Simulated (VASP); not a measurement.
# PdPtSe2 (P4/mmm) in VASP: a series of runs

Runs on PdPtSe2. Level: PBE. Tasks: single point, relaxation of cell and atoms.

Program: VASP 6.6.1. These are calculated values, not measurements. Logs are shortened: lines on timing, memory, paths and dates and some standing lists are left out, and cuts for length are marked.

## (1) The cell of the first run

Symmetry: P4/mmm, No. 123, tetragonal system. Conventional cell: a = 3.867 Å, b = 3.867 Å, c = 5.123 Å, α = 90.00°, β = 90.00°, γ = 90.00°. Pd (site symmetry 4/mmm) has 2 Se at 2.56 Å and 4 Pt at 2.73 Å within 3.4 Å. Pt (site symmetry 4/mmm) has 2 Se at 2.56 Å and 4 Pd at 2.73 Å within 3.4 Å. Within 3.4 Å of Se (site symmetry 4/mmm) lie 2 Pd at 2.56 Å and 4 Se at 2.73 Å. Within 3.4 Å of Se (site symmetry 4/mmm) lie 2 Pt at 2.56 Å and 4 Se at 2.73 Å.

The cell was generated, and may not be a known phase.

## (2) Single point, PBE

Contents of INCAR:

```
PREC = Accurate
ENCUT = 500
EDIFF = 1E-6
ISMEAR = 0
SIGMA = 0.15
LREAL = False
LASPH = True
NELM = 120
ALGO = Normal
ISIF = 2
LWAVE = False
LCHARG = False
GGA = PE
NBANDS = 24
GGA_COMPAT = False
```

Contents of KPOINTS:

```
Automatic mesh
0
Gamma
  4 4 2
```

Contents of POSCAR:

```
PdPtSe2
1.0
    3.8672991582      0.0000000000      0.0000000000
    0.0000000000      3.8672991582      0.0000000000
    0.0000000000      0.0000000000      5.1229204454
Pd Pt Se
1 1 2
Direct
    0.0000000000      0.0000000000      0.5000000000
    0.5000000000      0.5000000000      0.5000000000
    0.0000000000      0.0000000000      0.0000000000
    0.5000000000      0.5000000000      0.0000000000
```

Potentials or basis: VASP PAW PBE potentials, release 64 (Pd, Pt, Se).

Command:

```bash
$ cat potpaw_PBE.64/Pd/POTCAR potpaw_PBE.64/Pt/POTCAR potpaw_PBE.64/Se/POTCAR > POTCAR
$ mpirun -np 1 vasp_std > vasp.out
```

OUTCAR:

```text
PREC = Accurate
   ENCUT = 500
   EDIFF = 1E-6
   ISMEAR = 0
   LREAL = False
   LASPH = True
   NELM = 120
   ISIF = 2
   GGA = PE

 ion  position               nearest neighbor table
   1  0.000  0.000  0.500-   3 2.56   3 2.56   2 2.73   2 2.73   2 2.73   2 2.73
   2  0.500  0.500  0.500-   4 2.56   4 2.56   1 2.73   1 2.73   1 2.73   1 2.73
   3  0.000  0.000  0.000-   1 2.56   1 2.56   4 2.73   4 2.73   4 2.73   4 2.73
   4  0.500  0.500  0.000-   2 2.56   2 2.56   3 2.73   3 2.73   3 2.73   3 2.73

  LATTYP: Found a simple tetragonal cell.
 ALAT       =     3.8672991582
 C/A-ratio  =     1.3246765341

  Lattice vectors:

 A1 = (   3.8672991582,   0.0000000000,   0.0000000000)
 A2 = (   0.0000000000,   3.8672991582,   0.0000000000)
 A3 = (   0.0000000000,   0.0000000000,   5.1229204454)

Analysis of symmetry for initial positions (statically):
=====================================================================
 Subroutine PRICEL returns:
 Original cell was already a primitive cell.

 Routine SETGRP: Setting up the symmetry group for a
 simple tetragonal supercell.

 Subroutine GETGRP returns: Found 16 space group operations
 (whereof 16 operations were pure point group operations)
 out of a pool of 16 trial point group operations.

The static configuration has the point symmetry D_4h.

Analysis of symmetry for dynamics (positions and initial velocities):
=====================================================================
 Subroutine PRICEL returns:
 Original cell was already a primitive cell.

 Routine SETGRP: Setting up the symmetry group for a
 simple tetragonal supercell.

 Subroutine GETGRP returns: Found 16 space group operations
 (whereof 16 operations were pure point group operations)
 out of a pool of 16 trial point group operations.

The dynamic configuration has the point symmetry D_4h.

 Subroutine INISYM returns: Found 16 space group operations
 (whereof 16 operations are pure point group operations),
 and found     1 'primitive' translations

----------------------------------------------------------------------------------------

                                     Primitive cell

  volume of cell :      76.6184

  direct lattice vectors                    reciprocal lattice vectors
     3.867299158  0.000000000  0.000000000     0.258578393  0.000000000  0.000000000
     0.000000000  3.867299158  0.000000000     0.000000000  0.258578393  0.000000000
     0.000000000  0.000000000  5.122920445     0.000000000  0.000000000  0.195201157

  length of vectors
     3.867299158  3.867299158  5.122920445     0.258578393  0.258578393  0.195201157

  position of ions in fractional coordinates (direct lattice)
     0.000000000  0.000000000  0.500000000
     0.500000000  0.500000000  0.500000000
     0.000000000  0.000000000  0.000000000
     0.500000000  0.500000000  0.000000000

  ion indices of the primitive-cell ions
   primitive index   ion index
                 1           1
                 2           2
                 3           3
                 4           4

----------------------------------------------------------------------------------------

 KPOINTS: Automatic mesh

Automatic generation of k-mesh.
 Grid dimensions read from file:
 generate k-points for:    4    4    2

 Generating k-lattice:

  Cartesian coordinates                     Fractional coordinates (reciprocal lattice)
     0.064644598  0.000000000  0.000000000     0.250000000  0.000000000  0.000000000
     0.000000000  0.064644598  0.000000000     0.000000000  0.250000000  0.000000000
     0.000000000  0.000000000  0.097600579     0.000000000  0.000000000  0.500000000

  Length of vectors
     0.064644598  0.064644598  0.097600579

  Shift w.r.t. Gamma in fractional coordinates (k-lattice)
     0.000000000  0.000000000  0.000000000

 Subroutine IBZKPT returns following result:
 ===========================================

 Found     12 irreducible k-points:

 Following reciprocal coordinates:
            Coordinates               Weight
  0.000000  0.000000  0.000000      1.000000
  0.250000  0.000000  0.000000      4.000000
  0.500000  0.000000  0.000000      2.000000
  0.250000  0.250000  0.000000      4.000000
  0.500000  0.250000  0.000000      4.000000
  0.500000  0.500000  0.000000      1.000000
  0.000000  0.000000  0.500000      1.000000
  0.250000  0.000000  0.500000      4.000000
  0.500000  0.000000  0.500000      2.000000
  0.250000  0.250000  0.500000      4.000000
  0.500000  0.250000  0.500000      4.000000
  0.500000  0.500000  0.500000      1.000000
   k-points           NKPTS =     12   k-points in BZ     NKDIM =     12   number of bands    NBANDS=     24
   number of dos      NEDOS =    301   number of ions     NIONS =      4
   total plane-waves  NPLWV =  31360
   dimension x,y,z NGX =    28 NGY =   28 NGZ =   40
   dimension x,y,z NGXF=    56 NGYF=   56 NGZF=   80
   ions per type =               1   1   2
   NGX,Y,Z   is equivalent  to a cutoff of  12.04, 12.04, 12.98 a.u.
   NGXF,Y,Z  is equivalent  to a cutoff of  24.07, 24.07, 25.96 a.u.
 SYSTEM =  unknown system
   PREC   = accura    normal or accurate (medium, high low for compatibility)
   ISTART =      0    job   : 0-new  1-cont  2-samecut
   ICHARG =      2    charge: 1-file 2-atom 10-const
   ISPIN  =      1    spin polarized calculation?
   LNONCOLLINEAR =      F non collinear calculations
   LSORBIT =      F    spin-orbit coupling
   LASPH  =      T    aspherical Exc in radial PAW
   ENCUT  =  500.0 eV  36.75 Ry    6.06 a.u.   7.05  7.05  9.34*2*pi/ulx,y,z
   NELM   =    120;   NELMIN=  2; NELMDL= -5     # of ELM steps
   EDIFF  = 0.1E-05   stopping-criterion for ELM
   LREAL  =      F    real-space projection
   EDIFFG = 0.1E-04   stopping-criterion for IOM
   NSW    =      0    number of steps for IOM
   IBRION =     -1    ionic relax: 0-MD 1-quasi-New 2-CG
   NFREE  =      0    steps in history (QN), initial steepest desc. (CG)
   ISIF   =      2    stress and relaxation
   ISYM   =      2    0-nonsym 1-usesym 2-fastsym
   POTIM  = 0.5000    time-step for ionic-motion
   TEBEG  =    0.0;   TEEND  =   0.0 temperature during run
   PSTRESS=    0.0 pullay stress
   NELECT =      32.0000    total number of electrons
   NUPDOWN=      -1.0000    fix difference up-down
   EMIN   =  10.00;   EMAX   =-10.00  energy-range for DOS
   EFERMI =   0.00;   METHOD = LEGACY
   ISMEAR =     0;   SIGMA  =   0.15  broadening in eV -4-tet -1-fermi 0-gaus
   EFERMI_NEDOS =   21; number of points for ismear=-14 and -15
   IALGO  =     38    algorithm
   IMIX   =      4    mixing-type and parameters
     AMIX     =   0.40;   BMIX     =  1.00
     AMIX_MAG =   1.60;   BMIX_MAG =  1.00
  volume/ion in A,a.u.               =      19.15       129.26
  Fermi-wavevector in a.u.,A,eV,Ry     =   1.223715  2.312487 20.374445  1.497479
  Thomas-Fermi vector in A             =   2.358816
   LORBIT       =      0    0 simple, 1 ext, 2 COOP (PROOUT), +10 PAW based schemes
   GGA     = PE    functional components
   LHFCALC =     F    Hartree Fock is set to
   AEXX    =    0.0000 exact exchange contribution
   IVDW    =     0    specifies the selected vdW correction
   LEPSILON=     F    determine dielectric tensor
   LRPA    =     F    only Hartree local field effects (RPA)
 non-spin polarized calculation
 Gauss-broadening in eV      SIGMA  =   0.15
  energy-cutoff  :      500.00
  volume of cell :       76.62
 maximum number of plane-waves:      1956
   NGX = 15   NGY = 15   NGZ = 19

 number of electron      32.0000007 magnetization

 Free energy of the ion-electron system (eV)
  ---------------------------------------------------
  ext. energy  EPLUGINS =         0.00000000
  ---------------------------------------------------
  free energy    TOTEN  =       -17.92558750 eV

  energy without entropy =      -17.87482802  energy(sigma->0) =      -17.90020776

 E-fermi :   6.2826     XC(G=0): -11.1936

 val. band max:        6.2789131470   @ k =   0.2500   0.2500   0.0000
 cond. band min:       6.3039472878   @ k =   0.2500   0.0000   0.0000
 fundamental gap:      0.0250341409
 Fermi energy:         6.2825754365

 k-point     1 :       0.0000    0.0000    0.0000
  band No.  band energies     occupation
      1      -9.3010      2.00000
      2      -4.4502      2.00000
      3       1.3944      2.00000
      4       1.5978      2.00000
      5       1.8762      2.00000
      6       1.8762      2.00000
[... 16 lines left out ...]
     23      15.4541      0.00000
     24      16.2585      0.00000

 k-point     2 :       0.2500    0.0000    0.0000
  band No.  band energies     occupation
      1      -8.8060      2.00000
      2      -5.5238      2.00000
      3       1.7467      2.00000
      4       2.2832      2.00000
      5       2.3262      2.00000
      6       2.4524      2.00000
[... 16 lines left out ...]
     23      15.5230      0.00000
     24      16.7151      0.00000

 k-point     3 :       0.5000    0.0000    0.0000
  band No.  band energies     occupation
      1      -7.5003      2.00000
      2      -7.3141      2.00000
      3       2.6138      2.00000
      4       2.6395      2.00000
      5       3.1442      2.00000
      6       3.2984      2.00000
[... 16 lines left out ...]
     23      17.1926      0.00000
     24      17.2571      0.00000
[... 190 lines left out ...]
 k-point    11 :       0.5000    0.2500    0.5000
  band No.  band energies     occupation
      1      -7.0033      2.00000
      2      -6.8905      2.00000
      3       0.7062      2.00000
      4       0.7195      2.00000
      5       0.7325      2.00000
      6       1.3995      2.00000
[... 16 lines left out ...]
     23      14.6667      0.00000
     24      15.0526      0.00000

 k-point    12 :       0.5000    0.5000    0.5000
  band No.  band energies     occupation
      1      -6.7033      2.00000
      2      -6.5794      2.00000
      3      -0.5575      2.00000
      4      -0.5575      2.00000
      5       0.8732      2.00000
      6       1.5351      2.00000
[... 16 lines left out ...]
     23      15.2365      0.00000
     24      15.8799      0.00000

------------------------ aborting loop because EDIFF is reached ----------------------------------------

  FORCE on cell =-STRESS in cart. coord.  units (eV):
  Direction    XX          YY          ZZ          XY          YZ          ZX
  --------------------------------------------------------------------------------------
  -------------------------------------------------------------------------------------
  Total       -0.0864047     -0.0864047     -0.0173803      0.0000000      0.0000000     -0.0000000
  in kB       -1.8068189     -1.8068189     -0.3634420      0.0000000      0.0000000     -0.0000000
  external PRESSURE =      -1.3256932 kB  Pullay stress =       0.0000000 kB

 VOLUME and BASIS-vectors are now :
 -----------------------------------------------------------------------------
  energy-cutoff  :      500.00
  volume of cell :       76.62
      direct lattice vectors                 reciprocal lattice vectors
     3.867299158  0.000000000  0.000000000     0.258578393  0.000000000  0.000000000
     0.000000000  3.867299158  0.000000000     0.000000000  0.258578393  0.000000000
     0.000000000  0.000000000  5.122920445     0.000000000  0.000000000  0.195201157

 POSITION                                       TOTAL-FORCE (eV/Angst)
 -----------------------------------------------------------------------------------
      0.00000      0.00000      2.56146         0.000000      0.000000      0.000000
      1.93365      1.93365      2.56146         0.000000      0.000000      0.000000
      0.00000      0.00000      0.00000         0.000000      0.000000      0.000000
      1.93365      1.93365      0.00000         0.000000      0.000000      0.000000
 -----------------------------------------------------------------------------------
    total drift:                                0.000000      0.000000      0.000000

  FREE ENERGIE OF THE ION-ELECTRON SYSTEM (eV)
  ---------------------------------------------------
  free  energy   TOTEN  =       -17.9255874976 eV

  energy  without entropy=      -17.8748280228  energy(sigma->0) =      -17.90020776
```

Wall time 37 s (1 thread of Intel Xeon 8259CL, shared host); peak memory 0.18 GiB.

Results:

```
Free energy            : -17.9256 eV
Pressure               : -0.1 GPa
Band gap on the k mesh : zero (bands 16 and 17 overlap by 4.02 eV)
```

Stress tensor (GPa, compression positive):
```
-0.18  0.00  0.00
 0.00 -0.18  0.00
 0.00  0.00 -0.04
```

Levels at points of the mesh, in eV from the Fermi level:
```tsv
k point	band 13	band 14	band 15	band 16	band 17	band 18	band 19	band 20
(0.00, 0.00, 0.00)	-0.72	-0.46	-0.43	0.21	1.30	2.75	2.75	4.34
(0.50, 0.00, 0.00)	-1.57	-1.35	-1.24	-0.93	-0.79	-0.64	0.05	0.89
(0.50, 0.50, 0.00)	-0.80	-0.74	-0.50	-0.50	2.87	2.87	4.01	4.38
(0.00, 0.00, 0.50)	-0.88	0.21	1.30	3.23	3.23	3.31	3.96	4.62
(0.50, 0.00, 0.50)	-1.02	-0.89	-0.51	-0.49	-0.28	-0.16	5.48	5.90
(0.50, 0.50, 0.50)	-0.60	-0.60	1.01	1.01	2.14	2.19	4.72	4.72
```

Caveat: the k points lie up to 0.61 Å⁻¹ apart, too coarse for converged energies and pressures of a metal; spin-orbit coupling is left out, which moves the levels of the heavy elements.

## (3) Relaxation of cell and atoms, PBE

This run uses another cell than the first one, of 19.57 Å³/atom.

Contents of INCAR:

```
PREC = Accurate
ENCUT = 500
EDIFF = 1E-7
ISMEAR = 0
SIGMA = 0.15
LREAL = False
LASPH = True
NELM = 120
ALGO = Normal
ISIF = 3
LWAVE = False
LCHARG = False
GGA = PE
IBRION = 2
NSW = 36
EDIFFG = -0.08
GGA_COMPAT = False
NELMIN = 4
```

KPOINTS is that of step 2.

Contents of POSCAR:

```
PdPtSe2
1.0
    3.3497399700      0.0000000000      0.0000000000
    0.0000000000      3.3497399700      0.0000000000
    0.0000000000      0.0000000000      6.9760082700
Pd Pt Se
1 1 2
Direct
    0.5000000000      0.5000000000      0.0000000000
    0.5000000000      0.5000000000      0.5000000000
    0.0000000000      0.0000000000      0.7313125700
    0.0000000000      0.0000000000      0.2686874300
```

Potentials or basis: VASP PAW PBE potentials, release 64 (Pd, Pt, Se).

Command:

```bash
$ cat potpaw_PBE.64/Pd/POTCAR potpaw_PBE.64/Pt/POTCAR potpaw_PBE.64/Se/POTCAR > POTCAR
$ mpirun -np 1 vasp_std > vasp.out
```

Run time: 2.5 min. Hardware: 1 thread of Intel Xeon 8481C, shared host; peak memory 0.19 GiB.

The run converged. Its results:

```
Free energy                           : -17.9935 eV
Relaxed volume                        : 17.10 Å³/atom
Relaxed cell                          : a = 3.224 Å, b = 3.224 Å, c = 6.579 Å, α = 90.00°, β = 90.00°, γ = 90.00°
Space group after relaxing (to 0.1 Å) : P4/mmm (No. 123)
Energy gained by relaxing             : 119.2 meV/atom
Ionic steps                           : 8
Pressure after relaxing               : -0.1 GPa
Largest force after relaxing          : 0.039 eV/Å
Band gap on the k mesh                : zero (bands 16 and 17 overlap by 1.23 eV)
```

Forces on the atoms (eV/Å):
```
Pd   0.000  0.000  0.000
Pt   0.000  0.000  0.000
Se   0.000  0.000  0.039
Se   0.000  0.000 -0.039
```

Stress tensor (GPa, compression positive):
```
-0.01  0.00  0.00
 0.00 -0.01  0.00
 0.00  0.00 -0.14
```

The path:
| step | energy change (eV) | largest force (eV/Å) | pressure (GPa) | volume (Å³) |
| --- | --- | --- | --- | --- |
| 1 | 0.0000 | 0.3041 | -11.59 | 78.28 |
| 2 | -0.1419 | 1.2764 | 14.97 | 63.31 |
| 3 | -0.3817 | 0.8117 | 0.09 | 69.22 |
| 4 | -0.3817 | 0.8236 | 0.43 | 69.04 |
| 5 | -0.4329 | 0.5402 | 0.58 | 68.56 |
| 6 | -0.4736 | 0.0828 | 1.42 | 67.68 |
| 7 | -0.4686 | 0.0260 | -2.24 | 69.52 |
| 8 | -0.4769 | 0.0389 | -0.05 | 68.38 |

Final structure:
```yaml
crystal:
  lattice:
    - [3.22390, 0.00000, 0.00000]
    - [0.00000, 3.22390, 0.00000]
    - [0.00000, 0.00000, 6.57946]
  atoms:
    - { symbol: Pd, position: [0.50000, 0.50000, 0.00000] }
    - { symbol: Pt, position: [0.50000, 0.50000, 0.50000] }
    - { symbol: Se, position: [0.00000, 0.00000, 0.74899] }
    - { symbol: Se, position: [0.00000, 0.00000, 0.25101] }
```

Levels at points of the mesh, in eV from the Fermi level:
```csv
k point,band 12,band 13,band 14,band 15,band 16,band 17,band 18,band 19,band 20
"(0.00, 0.00, 0.00)",-2.05,-1.96,-1.61,-1.61,-1.46,0.63,1.79,1.79,4.81
"(0.50, 0.00, 0.00)",-2.16,-2.11,-1.47,-1.17,-0.04,1.06,1.71,1.77,4.65
"(0.50, 0.50, 0.00)",-1.45,-1.38,-1.13,-0.27,1.10,1.10,1.11,1.24,2.15
"(0.00, 0.00, 0.50)",-2.32,-2.13,-2.09,0.08,0.08,0.52,0.52,2.83,3.67
"(0.50, 0.00, 0.50)",-2.48,-1.47,-1.20,-1.14,-0.80,0.80,1.14,2.33,3.30
"(0.50, 0.50, 0.50)",-1.68,-1.45,-1.36,-1.36,-1.13,0.58,1.03,1.15,1.91
```

Caveat: the k points lie up to 0.49 Å⁻¹ apart in the final cell, too coarse for converged energies and pressures of a metal; spin-orbit coupling is left out, which moves the levels of the heavy elements; the relaxation stopped at a loose force limit of 0.08 eV/Å, so its end isn't a converged minimum.

## (4) Single point, PBE

This run uses another cell than the first one, of 19.78 Å³/atom.

Contents of INCAR:

```
SYSTEM = PdPtSe2
PREC = Accurate
ENCUT = 500
EDIFF = 1E-6
ISMEAR = 0
SIGMA = 0.15
LREAL = .False.
LASPH = .True.
NELM = 120
ALGO = Normal
ISIF = 2
LWAVE = .False.
LCHARG = .True.
GGA = PE
LELF = .True.
LVHAR = .True.
NBANDS = 24
GGA_COMPAT = .False.
```

Contents of KPOINTS:

```
regular mesh
0
Gamma
  4 4 3
  0 0 0
```

Contents of POSCAR:

```
PdPtSe2
1.0
    3.1184687622      0.0000000000      0.0000000000
    0.0000000000      3.1184687622      0.0000000000
    0.0000000000      0.0000000000      8.1367196414
Pd Pt Se
1 1 2
Direct
    0.5000000000      0.5000000000      0.0000000000
    0.0000000000      0.0000000000      0.5000000000
    0.5000000000      0.5000000000      0.2967116684
    0.5000000000      0.5000000000      0.7032883316
```

Command:

```bash
$ cat potpaw_PBE.64/Pd/POTCAR potpaw_PBE.64/Pt/POTCAR potpaw_PBE.64/Se/POTCAR > POTCAR
$ mpirun -np 1 vasp_std > vasp.out
```

Run time: 40 s. Hardware: 1 thread of Intel Xeon 8481C, shared host; peak memory 0.19 GiB.

Results (log left out):

```yaml
Free_energy: -17.6900 eV
Pressure: -0.5 GPa
Band_gap_on_the_k_mesh: zero (bands 16 and 17 overlap by 1.37 eV)
```

Levels at points of the mesh, in eV from the Fermi level:
```csv
k point,band 13,band 14,band 15,band 16,band 17,band 18,band 19,band 20
"(0.00, 0.00, 0.00)",-1.86,-0.79,-0.56,-0.56,0.74,2.01,2.01,5.27
"(0.50, 0.00, 0.00)",-1.37,-1.18,-0.29,0.33,0.96,1.21,1.82,4.11
"(0.50, 0.50, 0.00)",-1.22,-1.05,-0.31,0.33,0.33,1.77,2.04,3.13
```

Caveat: the k points lie up to 0.50 Å⁻¹ apart, too coarse for converged energies and pressures of a metal; spin-orbit coupling is left out, which moves the levels of the heavy elements.

## (5) The runs side by side

```csv
task,cell,k mesh,gap on the mesh (eV),pressure (GPa)
single point,"a = 3.867, b = 3.867, c = 5.123 Å, 4 atoms, atomic positions A",4 × 4 × 2,none,-0.1
relaxation of cell and atoms,"relaxed from a = 3.350, b = 3.350, c = 6.976 Å, 4 atoms, atomic positions B",4 × 4 × 2,none,-0.1
single point,"a = 3.118, b = 3.118, c = 8.137 Å, 4 atoms, atomic positions C",4 × 4 × 3,none,-0.5
```

Alike in all rows: level PBE; potentials or basis VASP PAW PBE potentials, release 64 (Pd, Pt, Se); no spin polarisation; cutoff (eV) 500; smearing gaussian 0.15 eV.

Caveats: all runs use coarse meshes; spin-orbit coupling is left out, which moves the levels of the heavy elements; the relaxation stopped at a loose force limit of 0.08 eV/Å, so its end isn't a converged minimum (at least some runs).

Absolute energies hang on the potentials; compare differences alone.

The gap in the log of VASP goes by the Fermi energy; the results here count the filled bands.